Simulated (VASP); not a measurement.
# EuAs3Pt2 (P6/mmm) in VASP: single point with PBE

Aim: the single point of EuAs3Pt2 with PBE.

Program: VASP 6.6.1. These are calculated values, not measurements. Logs are shortened: lines on timing, memory, paths and dates and some standing lists are left out, and cuts for length are marked.

### Step 1. The cell of the first run

The structure is hexagonal, space group P6/mmm (No. 191). The conventional cell has a = 6.025 Å, b = 6.025 Å, c = 3.989 Å, α = 90.00°, β = 90.00°, γ = 120.00°. Within 4.6 Å of Eu (site symmetry 6/mmm) lie 6 Pt at 3.48 Å and 12 As at 3.61 Å and 2 Eu at 3.99 Å. As (site symmetry mmm) has 4 Pt at 2.65 Å and 4 As at 3.01 Å within 3.5 Å. Within 3.5 Å of Pt (site symmetry -6m2) lie 6 As at 2.65 Å and 3 Eu at 3.48 Å and 3 Pt at 3.48 Å.

### Step 2. Single point, PBE, collinear spin, ferromagnetic start

INCAR reads:

```
PREC = Accurate
ENCUT = 520
EDIFF = 1E-6
ISMEAR = 0
SIGMA = 0.1
LREAL = False
LASPH = True
NELM = 150
ALGO = Normal
ISIF = 2
LWAVE = False
LCHARG = True
ISPIN = 2
MAGMOM = 7 0 0 0 0 0
LORBIT = 11
LMAXMIX = 6
GGA = PE
LELF = True
LVHAR = True
NBANDS = 39
```

KPOINTS reads:

```
Automatic mesh
0
Gamma
  3 3 4
```

POSCAR reads:

```
EuAs3Pt2
1.0
    6.0248649600      0.0000000000      0.0000000000
   -3.0124324800      5.2176861100      0.0000000000
    0.0000000000      0.0000000000      3.9889859100
Eu As Pt
1 3 2
Direct
    0.0000000000      0.0000000000      0.0000000000
    0.5000000000      0.0000000000      0.5000000000
    0.0000000000      0.5000000000      0.5000000000
    0.5000000000      0.5000000000      0.5000000000
    0.6666666700      0.3333333300      0.0000000000
    0.3333333300      0.6666666700      0.0000000000
```

Potentials or basis: VASP PAW PBE potentials, release 64 (Eu, As, Pt).

Run with:

```console
> cat potpaw_PBE.64/Eu/POTCAR potpaw_PBE.64/As/POTCAR potpaw_PBE.64/Pt/POTCAR > POTCAR
> mpirun -np 1 vasp_std > vasp.out
```

OUTCAR:

```text
PREC = Accurate
   ENCUT = 520
   EDIFF = 1E-6
   ISMEAR = 0
   LREAL = False
   LASPH = True
   NELM = 150
   ISIF = 2
   ISPIN = 2
   LORBIT = 11
   GGA = PE

 ion  position               nearest neighbor table
   1  0.000  0.000  0.000-   5 3.48   6 3.48   5 3.48   6 3.48   5 3.48   6 3.48
   2  0.500  0.000  0.500-   5 2.65   6 2.65   5 2.65   6 2.65
   3  0.000  0.500  0.500-   5 2.65   6 2.65   5 2.65   6 2.65
   4  0.500  0.500  0.500-   5 2.65   6 2.65   5 2.65   6 2.65
   5  0.667  0.333  0.000-   3 2.65   3 2.65   2 2.65   2 2.65   4 2.65   4 2.65   1 3.48   6 3.48
                             6 3.48   1 3.48   1 3.48   6 3.48
   6  0.333  0.667  0.000-   3 2.65   3 2.65   2 2.65   2 2.65   4 2.65   4 2.65   1 3.48   5 3.48
                             5 3.48   1 3.48   1 3.48   5 3.48

  LATTYP: Found a hexagonal cell.
 ALAT       =     6.0248649600
 C/A-ratio  =     0.6620871898

  Lattice vectors:

 A1 = (   6.0248649600,   0.0000000000,   0.0000000000)
 A2 = (  -3.0124324800,   5.2176861100,   0.0000000000)
 A3 = (   0.0000000000,   0.0000000000,   3.9889859100)

Analysis of symmetry for initial positions (statically):
=====================================================================
 Subroutine PRICEL returns:
 Original cell was already a primitive cell.

 Routine SETGRP: Setting up the symmetry group for a
 hexagonal supercell.

 Subroutine GETGRP returns: Found 24 space group operations
 (whereof 24 operations were pure point group operations)
 out of a pool of 24 trial point group operations.

The static configuration has the point symmetry D_6h.

Analysis of symmetry for dynamics (positions and initial velocities):
=====================================================================
 Subroutine PRICEL returns:
 Original cell was already a primitive cell.

 Routine SETGRP: Setting up the symmetry group for a
 hexagonal supercell.

 Subroutine GETGRP returns: Found 24 space group operations
 (whereof 24 operations were pure point group operations)
 out of a pool of 24 trial point group operations.

The dynamic configuration has the point symmetry D_6h.

Analysis of structural, dynamic, and magnetic symmetry:
=====================================================================
 Subroutine PRICEL returns:
 Original cell was already a primitive cell.

 Routine SETGRP: Setting up the symmetry group for a
 hexagonal supercell.

 Subroutine GETGRP returns: Found 24 space group operations
 (whereof 24 operations were pure point group operations)
 out of a pool of 24 trial point group operations.

The overall configuration has the point symmetry D_6h.

 Subroutine INISYM returns: Found 24 space group operations
 (whereof 24 operations are pure point group operations),
 and found     1 'primitive' translations

----------------------------------------------------------------------------------------

                                     Primitive cell

  volume of cell :     125.3972

  direct lattice vectors                    reciprocal lattice vectors
     6.024864960  0.000000000  0.000000000     0.165978824  0.095827919  0.000000000
    -3.012432480  5.217686110  0.000000000     0.000000000  0.191655837  0.000000000
     0.000000000  0.000000000  3.988985910     0.000000000  0.000000000  0.250690281

  length of vectors
     6.024864960  6.024864960  3.988985910     0.191655837  0.191655837  0.250690281

  position of ions in fractional coordinates (direct lattice)
     0.000000000  0.000000000  0.000000000
     0.500000000  0.000000000  0.500000000
     0.000000000  0.500000000  0.500000000
     0.500000000  0.500000000  0.500000000
     0.666666670  0.333333330  0.000000000
     0.333333330  0.666666670  0.000000000

  ion indices of the primitive-cell ions
   primitive index   ion index
                 1           1
                 2           2
                 3           3
                 4           4
                 5           5
                 6           6

[... 34 lines left out ...]
  0.000000  0.000000  0.500000      1.000000
  0.333333  0.000000  0.500000      6.000000
  0.333333  0.333333  0.500000      2.000000
   k-points           NKPTS =      9   k-points in BZ     NKDIM =      9   number of bands    NBANDS=     39
   number of dos      NEDOS =    301   number of ions     NIONS =      6
   total plane-waves  NPLWV =  69120
   dimension x,y,z NGX =    48 NGY =   48 NGZ =   30
   dimension x,y,z NGXF=    96 NGYF=   96 NGZF=   60
   ions per type =               1   3   2
   NGX,Y,Z   is equivalent  to a cutoff of  13.24, 13.24, 12.50 a.u.
   NGXF,Y,Z  is equivalent  to a cutoff of  26.49, 26.49, 25.01 a.u.
 SYSTEM =  unknown system
   PREC   = accura    normal or accurate (medium, high low for compatibility)
   ISTART =      0    job   : 0-new  1-cont  2-samecut
   ICHARG =      2    charge: 1-file 2-atom 10-const
   ISPIN  =      2    spin polarized calculation?
   LNONCOLLINEAR =      F non collinear calculations
   LSORBIT =      F    spin-orbit coupling
   LASPH  =      T    aspherical Exc in radial PAW
   ENCUT  =  520.0 eV  38.22 Ry    6.18 a.u.  11.20 11.20  7.42*2*pi/ulx,y,z
   NELM   =    150;   NELMIN=  2; NELMDL= -5     # of ELM steps
   EDIFF  = 0.1E-05   stopping-criterion for ELM
   LREAL  =      F    real-space projection
   EDIFFG = 0.1E-04   stopping-criterion for IOM
   NSW    =      0    number of steps for IOM
   IBRION =     -1    ionic relax: 0-MD 1-quasi-New 2-CG
   NFREE  =      0    steps in history (QN), initial steepest desc. (CG)
   ISIF   =      2    stress and relaxation
   ISYM   =      2    0-nonsym 1-usesym 2-fastsym
   POTIM  = 0.5000    time-step for ionic-motion
   TEBEG  =    0.0;   TEEND  =   0.0 temperature during run
   PSTRESS=    0.0 pullay stress
   NELECT =      52.0000    total number of electrons
   NUPDOWN=      -1.0000    fix difference up-down
   EMIN   =  10.00;   EMAX   =-10.00  energy-range for DOS
   EFERMI =   0.00;   METHOD = LEGACY
   ISMEAR =     0;   SIGMA  =   0.10  broadening in eV -4-tet -1-fermi 0-gaus
   EFERMI_NEDOS =   21; number of points for ismear=-14 and -15
   IALGO  =     38    algorithm
   IMIX   =      4    mixing-type and parameters
     AMIX     =   0.40;   BMIX     =  1.00
     AMIX_MAG =   1.60;   BMIX_MAG =  1.00
  volume/ion in A,a.u.               =      20.90       141.04
  Fermi-wavevector in a.u.,A,eV,Ry     =   1.220806  2.306989 20.277681  1.490368
  Thomas-Fermi vector in A             =   2.356011
   LORBIT       =     11    0 simple, 1 ext, 2 COOP (PROOUT), +10 PAW based schemes
   GGA     = PE    functional components
   LHFCALC =     F    Hartree Fock is set to
   AEXX    =    0.0000 exact exchange contribution
   IVDW    =     0    specifies the selected vdW correction
   LEPSILON=     F    determine dielectric tensor
   LRPA    =     F    only Hartree local field effects (RPA)
 spin polarized calculation
 Gauss-broadening in eV      SIGMA  =   0.10
  energy-cutoff  :      520.00
  volume of cell :      125.40
 maximum number of plane-waves:      3411
 NGX is ok and might be reduce to    48
   NGX = 23   NGY = 23   NGZ = 15

 number of electron      52.0000002 magnetization       6.9406539

 Free energy of the ion-electron system (eV)
  ---------------------------------------------------
  ext. energy  EPLUGINS =         0.00000000
  ---------------------------------------------------
  free energy    TOTEN  =       -40.08810738 eV

  energy without entropy =      -40.07592169  energy(sigma->0) =      -40.08201454

 E-fermi :   6.5018     XC(G=0): -10.8977

 val. band max:        6.4355553798   @ k =   0.3333   0.0000   0.2500
 cond. band min:       6.5495930294   @ k =   0.0000   0.0000   0.5000
 fundamental gap:      0.1140376496
 Fermi energy:         6.5017717709

 spin component 1

 k-point     1 :       0.0000    0.0000    0.0000
  band No.  band energies     occupation
      1     -35.0416      1.00000
      2     -13.7915      1.00000
      3     -13.7915      1.00000
      4     -13.7676      1.00000
      5      -7.3176      1.00000
      6      -3.9464      1.00000
[... 358 lines left out ...]
     37      10.3268      0.00000
     38      10.8040      0.00000
 Fermi energy:         6.5017717709

 spin component 2

 k-point     1 :       0.0000    0.0000    0.0000
  band No.  band energies     occupation
      1     -31.9507      1.00000
      2     -11.5711      1.00000
      3     -11.5711      1.00000
      4     -11.5016      1.00000
      5      -7.3103      1.00000
      6      -3.9504      1.00000
[... 358 lines left out ...]
     37      11.1325      0.00000
     38      11.3961      0.00000
 [bands above 38 left out]

------------------------ aborting loop because EDIFF is reached ----------------------------------------

  FORCE on cell =-STRESS in cart. coord.  units (eV):
  Direction    XX          YY          ZZ          XY          YZ          ZX
  --------------------------------------------------------------------------------------
  -------------------------------------------------------------------------------------
  Total       -1.0290126     -1.0290126      0.9909212      0.0000000      0.0000000      0.0000000
  in kB      -13.1475099    -13.1475099     12.6608229      0.0000000      0.0000000      0.0000000
  external PRESSURE =      -4.5447323 kB  Pullay stress =       0.0000000 kB

 VOLUME and BASIS-vectors are now :
 -----------------------------------------------------------------------------
  energy-cutoff  :      520.00
  volume of cell :      125.40
      direct lattice vectors                 reciprocal lattice vectors
     6.024864960  0.000000000  0.000000000     0.165978824  0.095827919  0.000000000
    -3.012432480  5.217686110  0.000000000     0.000000000  0.191655837  0.000000000
     0.000000000  0.000000000  3.988985910     0.000000000  0.000000000  0.250690281

 POSITION                                       TOTAL-FORCE (eV/Angst)
 -----------------------------------------------------------------------------------
      0.00000      0.00000      0.00000        -0.000000      0.000000      0.000000
      3.01243      0.00000      1.99449        -0.000000      0.000000      0.000000
     -1.50622      2.60884      1.99449        -0.000000      0.000000      0.000000
      1.50622      2.60884      1.99449        -0.000000      0.000000      0.000000
      3.01243      1.73923      0.00000        -0.000000      0.000000      0.000000
     -0.00000      3.47846      0.00000         0.000000     -0.000000      0.000000
 -----------------------------------------------------------------------------------
    total drift:                               -0.000000      0.000000     -0.000000

  FREE ENERGIE OF THE ION-ELECTRON SYSTEM (eV)
  ---------------------------------------------------
  free  energy   TOTEN  =       -40.0881073816 eV

  energy  without entropy=      -40.0759216899  energy(sigma->0) =      -40.08201454

 total charge

# of ion       s       p       d       f       tot
--------------------------------------------------
    1        2.027   5.734   0.272   6.660  14.693
    2        1.293   1.306   0.070   0.000   2.669
    3        1.293   1.306   0.070   0.000   2.669
    4        1.293   1.306   0.070   0.000   2.669
    5        0.675   0.445   8.204   0.000   9.323
    6        0.675   0.445   8.204   0.000   9.323
--------------------------------------------------
tot          7.255  10.543  16.889   6.660  41.346

 magnetization (x)

# of ion       s       p       d       f       tot
--------------------------------------------------
    1       -0.012  -0.115   0.068   6.640   6.581
    2       -0.001  -0.005   0.001   0.000  -0.005
    3       -0.001  -0.005   0.001   0.000  -0.005
    4       -0.001  -0.005   0.001   0.000  -0.005
    5       -0.006   0.005  -0.016   0.000  -0.016
    6       -0.006   0.005  -0.016   0.000  -0.016
--------------------------------------------------
tot         -0.026  -0.119   0.039   6.640   6.533
```

Wall time 3.3 min (1 thread of Intel Xeon 6975P-C, shared host); peak memory 0.35 GiB.

What came out:

```
Free energy                                           : -40.0881 eV
Pressure                                              : -0.5 GPa
Net moment                                            : 6.94 μB per cell
Site moments                                          : Eu +6.58; As -0.01; Pt -0.02 μB
Valence electrons inside the program's atomic spheres : Eu 14.69; As 2.67; Pt 9.32
```

Levels at points of the mesh, in eV from the Fermi level:
Spin up:
```csv
k point,band 25,band 26,band 27,band 28,band 29,band 30,band 31,band 32,band 33,band 34
"(0.00, 0.00, 0.00)",-0.32,-0.30,-0.30,-0.25,-0.19,1.39,1.95,2.01,2.01,3.09
"(0.00, 0.00, 0.50)",-0.38,-0.33,-0.32,-0.32,-0.28,-0.28,0.05,2.31,2.33,3.95
```
Spin down:
```csv
k point,band 20,band 21,band 22,band 23,band 24,band 25
"(0.00, 0.00, 0.00)",-2.07,-1.68,-0.35,1.65,1.76,2.55
"(0.00, 0.00, 0.50)",-1.55,-1.55,-1.35,-1.35,-0.72,2.29
```

Caveat: the k points lie up to 0.40 Å⁻¹ apart; spin-orbit coupling is left out, which moves the levels of the heavy elements; a cell with one magnetic atom can't hold antiferromagnetic order, which such compounds often take; without U or exact exchange the f levels are misplaced, which can close gaps and shift moments and volumes.
